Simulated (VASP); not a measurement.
# WSe2 in VASP: single point with PBE+D3(BJ)

Aim: the single point of WSe2 with PBE+D3(BJ).

Program: VASP 6.6.1. These are calculated values, not measurements. Logs are shortened: lines on timing, memory, paths and dates and some standing lists are left out, and cuts for length are marked.

## (1) The cell of the first run

The cell holds a slab with vacuum, 3 atoms: a = 3.244 Å, b = 3.244 Å, c = 20.128 Å, α = 90.00°, β = 90.00°, γ = 120.00°.

## (2) Single point, PBE+D3(BJ)

Input file INCAR:

```
SYSTEM = WSe2
PREC     = Accurate       ! precision mode
ENCUT    = 400            ! plane-wave cutoff, eV
EDIFF    = 1E-6           ! SCF threshold, eV
ISMEAR   = 0              ! smearing method
SIGMA    = 0.1            ! smearing width, eV
LREAL    = .FALSE.        ! projectors in reciprocal space
LASPH    = .TRUE.         ! aspherical terms in the spheres
NELM     = 120            ! most SCF steps
ALGO     = Normal         ! electronic algorithm
ISIF     = 2              ! what is computed and relaxed
LWAVE    = .FALSE.        ! write WAVECAR
LCHARG   = .FALSE.        ! write CHGCAR
LDIPOL   = .TRUE.       
IDIPOL   = 3            
DIPOL    = 0.5 0.5 0.285
GGA      = PE             ! functional
IVDW     = 12             ! dispersion correction
NBANDS   = 20             ! bands
GGA_COMPAT= .FALSE.      
NELMDL   = -8
```

Input file KPOINTS:

```
regular mesh
0
G
  9 9 1
  0 0 0
```

Input file POSCAR:

```
WSe2
1.0
    3.2437854219      0.0000000000      0.0000000000
   -1.6218927110      2.8092005798      0.0000000000
    0.0000000000      0.0000000000     20.1282459316
W Se
1 2
Direct
    0.0000000000      0.0000000000      0.2851278241
    0.3333333333      0.6666666667      0.3715299364
    0.6666666667      0.3333333333      0.1987257118
```

Potentials or basis: VASP PAW PBE potentials, release 64 (W_sv, Se).

Launch:

```sh
$ cat potpaw_PBE.64/W_sv/POTCAR potpaw_PBE.64/Se/POTCAR > POTCAR
$ mpirun -np 1 vasp_std > vasp.out
```

OUTCAR:

```text
SYSTEM = WSe2
   PREC = Accurate
   ENCUT = 400
   EDIFF = 1E-6
   ISMEAR = 0
   LREAL = .FALSE.
   LASPH = .TRUE.
   NELM = 120
   ISIF = 2
   GGA = PE
   IVDW = 12
   NELMDL = -8
 IVDW          = 12

 ion  position               nearest neighbor table
   1  0.000  0.000  0.285-   2 2.56   3 2.56   3 2.56   2 2.56   3 2.56   2 2.56
   2  0.333  0.667  0.372-   1 2.56   1 2.56   1 2.56
   3  0.667  0.333  0.199-   1 2.56   1 2.56   1 2.56

  LATTYP: Found a hexagonal cell.
 ALAT       =     3.2437854219
 C/A-ratio  =     6.2051718328

  Lattice vectors:

 A1 = (   3.2437854219,   0.0000000000,   0.0000000000)
 A2 = (  -1.6218927110,   2.8092005798,   0.0000000000)
 A3 = (   0.0000000000,   0.0000000000,  20.1282459316)

Analysis of symmetry for initial positions (statically):
=====================================================================
 Subroutine PRICEL returns:
 Original cell was already a primitive cell.

 Routine SETGRP: Setting up the symmetry group for a
 hexagonal supercell.

 Subroutine GETGRP returns: Found 12 space group operations
 (whereof  6 operations were pure point group operations)
 out of a pool of 24 trial point group operations.

The static configuration has the point symmetry C_3v.
 The point group associated with its full space group is D_3d.

Analysis of symmetry for dynamics (positions and initial velocities):
=====================================================================
 Subroutine PRICEL returns:
 Original cell was already a primitive cell.

 Routine SETGRP: Setting up the symmetry group for a
 hexagonal supercell.

 Subroutine GETGRP returns: Found 12 space group operations
 (whereof  6 operations were pure point group operations)
 out of a pool of 24 trial point group operations.

The dynamic configuration has the point symmetry C_3v.
 The point group associated with its full space group is D_3d.

 Subroutine INISYM returns: Found 12 space group operations
 (whereof  6 operations are pure point group operations),
 and found     1 'primitive' translations

----------------------------------------------------------------------------------------

                                     Primitive cell

  volume of cell :     183.4175

  direct lattice vectors                    reciprocal lattice vectors
     3.243785422  0.000000000  0.000000000     0.308281797  0.177986579  0.000000000
    -1.621892711  2.809200580  0.000000000     0.000000000  0.355973157  0.000000000
     0.000000000  0.000000000 20.128245932     0.000000000  0.000000000  0.049681428

  length of vectors
     3.243785422  3.243785422 20.128245932     0.355973157  0.355973157  0.049681428

  position of ions in fractional coordinates (direct lattice)
     0.000000000  0.000000000  0.285127824
     0.333333333  0.666666667  0.371529936
     0.666666667  0.333333333  0.198725712

  ion indices of the primitive-cell ions
   primitive index   ion index
                 1           1
                 2           2
                 3           3

----------------------------------------------------------------------------------------

 KPOINTS: regular mesh

Automatic generation of k-mesh.
 Grid dimensions read from file:
 generate k-points for:    9    9    1

 Generating k-lattice:

  Cartesian coordinates                     Fractional coordinates (reciprocal lattice)
     0.034253533  0.019776287  0.000000000     0.111111111 -0.000000000  0.000000000
     0.000000000  0.039552573  0.000000000     0.000000000  0.111111111  0.000000000
     0.000000000  0.000000000  0.049681428     0.000000000  0.000000000  1.000000000

  Length of vectors
     0.039552573  0.039552573  0.049681428

  Shift w.r.t. Gamma in fractional coordinates (k-lattice)
     0.000000000  0.000000000  0.000000000

 Subroutine IBZKPT returns following result:
 ===========================================

 Found     12 irreducible k-points:

 Following reciprocal coordinates:
            Coordinates               Weight
  0.000000  0.000000  0.000000      1.000000
  0.111111  0.000000  0.000000      6.000000
  0.222222  0.000000  0.000000      6.000000
  0.333333  0.000000  0.000000      6.000000
  0.444444  0.000000  0.000000      6.000000
  0.111111  0.111111  0.000000      6.000000
  0.222222  0.111111  0.000000     12.000000
  0.333333  0.111111  0.000000     12.000000
  0.444444  0.111111  0.000000      6.000000
  0.222222  0.222222  0.000000      6.000000
  0.333333  0.222222  0.000000     12.000000
  0.333333  0.333333  0.000000      2.000000
   k-points           NKPTS =     12   k-points in BZ     NKDIM =     12   number of bands    NBANDS=     20
   number of dos      NEDOS =    301   number of ions     NIONS =      3
   total plane-waves  NPLWV =  80640
   dimension x,y,z NGX =    24 NGY =   24 NGZ =  140
   dimension x,y,z NGXF=    48 NGYF=   48 NGZF=  280
   ions per type =               1   2
   NGX,Y,Z   is equivalent  to a cutoff of  12.30, 12.30, 11.56 a.u.
   NGXF,Y,Z  is equivalent  to a cutoff of  24.60, 24.60, 23.13 a.u.
 SYSTEM =  WSe2
   PREC   = accura    normal or accurate (medium, high low for compatibility)
   ISTART =      0    job   : 0-new  1-cont  2-samecut
   ICHARG =      2    charge: 1-file 2-atom 10-const
   ISPIN  =      1    spin polarized calculation?
   LNONCOLLINEAR =      F non collinear calculations
   LSORBIT =      F    spin-orbit coupling
   LASPH  =      T    aspherical Exc in radial PAW
   ENCUT  =  400.0 eV  29.40 Ry    5.42 a.u.   5.29  5.29 32.82*2*pi/ulx,y,z
   NELM   =    120;   NELMIN=  2; NELMDL= -8     # of ELM steps
   EDIFF  = 0.1E-05   stopping-criterion for ELM
   LREAL  =      F    real-space projection
   EDIFFG = 0.1E-04   stopping-criterion for IOM
   NSW    =      0    number of steps for IOM
   IBRION =     -1    ionic relax: 0-MD 1-quasi-New 2-CG
   NFREE  =      0    steps in history (QN), initial steepest desc. (CG)
   ISIF   =      2    stress and relaxation
   ISYM   =      2    0-nonsym 1-usesym 2-fastsym
   POTIM  = 0.5000    time-step for ionic-motion
   TEBEG  =    0.0;   TEEND  =   0.0 temperature during run
   PSTRESS=    0.0 pullay stress
   NELECT =      26.0000    total number of electrons
   NUPDOWN=      -1.0000    fix difference up-down
   EMIN   =  10.00;   EMAX   =-10.00  energy-range for DOS
   EFERMI =   0.00;   METHOD = LEGACY
   ISMEAR =     0;   SIGMA  =   0.10  broadening in eV -4-tet -1-fermi 0-gaus
   EFERMI_NEDOS =   21; number of points for ismear=-14 and -15
   IALGO  =     38    algorithm
   IMIX   =      4    mixing-type and parameters
     AMIX     =   0.40;   BMIX     =  1.00
     AMIX_MAG =   1.60;   BMIX_MAG =  1.00
  volume/ion in A,a.u.               =      61.14       412.59
  Fermi-wavevector in a.u.,A,eV,Ry     =   0.853596  1.613062  9.913559  0.728626
  Thomas-Fermi vector in A             =   1.970063
   LORBIT       =      0    0 simple, 1 ext, 2 COOP (PROOUT), +10 PAW based schemes
   GGA     = PE    functional components
   LHFCALC =     F    Hartree Fock is set to
   AEXX    =    0.0000 exact exchange contribution
   IVDW    =    12    specifies the selected vdW correction
   LEPSILON=     F    determine dielectric tensor
   LRPA    =     F    only Hartree local field effects (RPA)
 non-spin polarized calculation
 Gauss-broadening in eV      SIGMA  =   0.10
  energy-cutoff  :      400.00
  volume of cell :      183.42
 maximum number of plane-waves:      3350
 NGX is ok and might be reduce to    24
   NGX = 11   NGY = 11   NGZ = 65

 dipolmoment           0.000000      0.000000      0.000060 electrons x Angstroem

 number of electron      26.0000003 magnetization

 dipolmoment           0.000000      0.000000     -0.000004 electrons x Angstroem

 Free energy of the ion-electron system (eV)
  ---------------------------------------------------
  ext. energy  EPLUGINS =         0.00000000
  ---------------------------------------------------
  free energy    TOTEN  =       -20.83546651 eV

  energy without entropy =      -20.82895579  energy(sigma->0) =      -20.83221115

 E-fermi :  -0.7457     XC(G=0):  -4.0945

 val. band max:       -0.8219823239   @ k =   0.2222   0.2222   0.0000
 cond. band min:      -0.7410531580   @ k =   0.2222   0.2222   0.0000
 fundamental gap:      0.0809291658
 Fermi energy:        -0.7457102929

 k-point     1 :       0.0000    0.0000    0.0000
  band No.  band energies     occupation
      1     -75.4507      2.00000
      2     -39.6348      2.00000
      3     -39.5801      2.00000
      4     -39.5801      2.00000
      5     -16.2274      2.00000
      6     -15.1642      2.00000
[... 12 lines left out ...]
     19       3.2633      0.00000
     20       3.9618      0.00000

 k-point     2 :       0.1111    0.0000    0.0000
  band No.  band energies     occupation
      1     -75.4492      2.00000
      2     -39.6290      2.00000
      3     -39.6114      2.00000
      4     -39.5875      2.00000
      5     -16.0277      2.00000
      6     -15.0660      2.00000
[... 12 lines left out ...]
     19       3.5640      0.00000
     20       4.2636      0.00000

 k-point     3 :       0.2222    0.0000    0.0000
  band No.  band energies     occupation
      1     -75.4455      2.00000
      2     -39.6898      2.00000
      3     -39.6142      2.00000
      4     -39.6061      2.00000
      5     -15.4742      2.00000
      6     -14.7935      2.00000
[... 12 lines left out ...]
     19       4.3229      0.00000
     20       4.9420      0.00000

 k-point     4 :       0.3333    0.0000    0.0000
  band No.  band energies     occupation
      1     -75.4413      2.00000
      2     -39.7776      2.00000
      3     -39.6271      2.00000
      4     -39.5973      2.00000
      5     -14.7618      2.00000
      6     -14.3827      2.00000
[... 12 lines left out ...]
     19       5.0328      0.00000
     20       5.3407      0.00000

 k-point     5 :       0.4444    0.0000    0.0000
  band No.  band energies     occupation
      1     -75.4385      2.00000
      2     -39.8342      2.00000
      3     -39.6408      2.00000
      4     -39.5862      2.00000
      5     -14.3660      2.00000
      6     -13.8554      2.00000
[... 12 lines left out ...]
     19       4.1640      0.00000
     20       5.7933      0.00000

 k-point     6 :       0.1111    0.1111    0.0000
  band No.  band energies     occupation
      1     -75.4466      2.00000
      2     -39.6634      2.00000
      3     -39.6188      2.00000
      4     -39.6031      2.00000
      5     -15.6493      2.00000
      6     -14.8812      2.00000
[... 12 lines left out ...]
     19       4.0988      0.00000
     20       4.7511      0.00000

 k-point     7 :       0.2222    0.1111    0.0000
  band No.  band energies     occupation
      1     -75.4427      2.00000
      2     -39.7399      2.00000
      3     -39.6297      2.00000
      4     -39.6027      2.00000
      5     -14.9899      2.00000
      6     -14.5553      2.00000
[... 12 lines left out ...]
     19       5.0105      0.00000
     20       5.3928      0.00000

 k-point     8 :       0.3333    0.1111    0.0000
  band No.  band energies     occupation
      1     -75.4392      2.00000
      2     -39.8061      2.00000
      3     -39.6530      2.00000
      4     -39.5888      2.00000
      5     -14.3986      2.00000
      6     -14.0822      2.00000
[... 12 lines left out ...]
     19       5.1563      0.00000
     20       6.0018      0.00000

 k-point     9 :       0.4444    0.1111    0.0000
  band No.  band energies     occupation
      1     -75.4378      2.00000
      2     -39.8320      2.00000
      3     -39.6622      2.00000
      4     -39.5833      2.00000
      5     -14.2283      2.00000
      6     -13.7428      2.00000
[... 12 lines left out ...]
     19       4.7338      0.00000
     20       6.6394      0.00000

 k-point    10 :       0.2222    0.2222    0.0000
  band No.  band energies     occupation
      1     -75.4394      2.00000
      2     -39.7820      2.00000
      3     -39.6710      2.00000
      4     -39.5898      2.00000
      5     -14.3439      2.00000
      6     -14.2448      2.00000
[... 12 lines left out ...]
     19       5.5568      0.00000
     20       5.8472      0.00000

 k-point    11 :       0.3333    0.2222    0.0000
  band No.  band energies     occupation
      1     -75.4373      2.00000
      2     -39.8019      2.00000
      3     -39.7054      2.00000
      4     -39.5814      2.00000
      5     -14.0309      2.00000
      6     -13.8148      2.00000
[... 12 lines left out ...]
     19       5.6457      0.00000
     20       6.5726      0.00000

 k-point    12 :       0.3333    0.3333    0.0000
  band No.  band energies     occupation
      1     -75.4366      2.00000
      2     -39.7632      2.00000
      3     -39.7632      2.00000
      4     -39.5785      2.00000
      5     -13.7917      2.00000
      6     -13.7917      2.00000
[... 12 lines left out ...]
     19       6.9569      0.00000
     20       6.9569      0.00000

------------------------ aborting loop because EDIFF is reached ----------------------------------------

 vacuum level on the upper side and lower side of the slab       (xc-potential included)        -0.161        -0.164

 Edisp (eV)   -1.02951

 E8    (eV) :    -0.4886

  FORCE on cell =-STRESS in cart. coord.  units (eV):
  Direction    XX          YY          ZZ          XY          YZ          ZX
  --------------------------------------------------------------------------------------
  -------------------------------------------------------------------------------------
  Total       0.15544     0.15544    -0.02137    -0.00000     0.00000    -0.00000
  in kB       1.35783     1.35783    -0.18671    -0.00000     0.00000    -0.00000
  external pressure =        0.84 kB  Pullay stress =        0.00 kB

 VOLUME and BASIS-vectors are now :
 -----------------------------------------------------------------------------
  energy-cutoff  :      400.00
  volume of cell :      183.42
      direct lattice vectors                 reciprocal lattice vectors
     3.243785422  0.000000000  0.000000000     0.308281797  0.177986579  0.000000000
    -1.621892711  2.809200580  0.000000000     0.000000000  0.355973157  0.000000000
     0.000000000  0.000000000 20.128245932     0.000000000  0.000000000  0.049681428

 POSITION                                       TOTAL-FORCE (eV/Angst)
 -----------------------------------------------------------------------------------
      0.00000      0.00000      5.73912         0.000000     -0.000000     -0.000000
     -0.00000      1.87280      7.47825         0.000000     -0.000000      0.003303
      1.62189      0.93640      4.00000        -0.000000      0.000000     -0.003303
 -----------------------------------------------------------------------------------
    total drift:                                0.000000      0.000000     -0.000047

  FREE ENERGIE OF THE ION-ELECTRON SYSTEM (eV)
  ---------------------------------------------------
  free  energy   TOTEN  =       -21.8649794551 eV

  energy  without entropy=      -21.8584687349  energy(sigma->0) =      -21.86172410

 vacuum level on the upper side and lower side of the slab         3.586         3.584
```

Run time: 50 s. Hardware: 1 thread of Intel Xeon 8481C, shared host; peak memory 0.27 GiB.

Results:

| Property | Result |
| --- | --- |
| Free energy | -21.8650 eV |
| Largest force | 0.003 eV/Å |
| Band gap on the k mesh | zero (bands 13 and 14 overlap by 0.47 eV) |
| Dispersion energy per atom | -0.343 eV |

Forces in eV/Å, atoms in the order of the input:
```
W    0.000  0.000  0.000
Se   0.000  0.000  0.003
Se   0.000  0.000 -0.003
```

Caveat: spin-orbit coupling is left out, which moves the levels of the heavy elements.

The gap in the log of VASP goes by the Fermi energy; the results here count the filled bands.